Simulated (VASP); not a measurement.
# Au: single point with PBEsol

Crystal: Au.

```
Au
1.0
     0.00000    2.04175    2.04175
     2.04175    0.00000    2.04175
     2.04175    2.04175    0.00000
Au
1
Direct
  0.00000 0.00000 0.00000
```

```
Program                : VASP 6.6.1
Task                   : single point
Functional             : PBEsol
Potentials or basis    : VASP PAW PBE potentials, release 64 (Au)
Cutoff                 : 500 eV
k mesh                 : 20 × 20 × 20
Occupations            : methfessel-paxton, width 0.1 eV
Spin                   : no spin polarisation
Dipole correction      : no
Further INCAR settings : ALGO = Normal; EDIFF = 1e-06; NBANDS = 12
```

```
Pressure               : -0.3 GPa
Band gap on the k mesh : zero (an odd number of electrons rules out a gap without spin polarisation)
```

Levels at points of the mesh, in eV from the Fermi level:
| k point | band 2 | band 3 | band 4 | band 5 | band 6 | band 7 | band 8 | band 9 | band 10 | band 11 |
| --- | --- | --- | --- | --- | --- | --- | --- | --- | --- | --- |
| (0.00, 0.00, 0.00) | -4.64 | -4.64 | -4.64 | -3.11 | -3.11 | 14.54 | 18.54 | 18.54 | 18.54 | 23.41 |
| (0.50, 0.00, 0.00) | -4.68 | -4.68 | -1.91 | -1.91 | -0.99 | 3.10 | 13.98 | 17.14 | 17.14 | 24.94 |
| (0.50, 0.50, 0.00) | -6.72 | -1.95 | -1.58 | -1.58 | 0.99 | 5.79 | 10.00 | 10.00 | 17.21 | 19.84 |

It took 20 s on 1 thread of Intel(R) Xeon(R) Processor (Emerald Rapids), with other jobs on the host, peak memory 0.18 GiB.

Caveat: the PAW data sets were made with another functional, which shifts forces and pressure a little; spin-orbit coupling is left out, which moves the levels of the heavy elements.
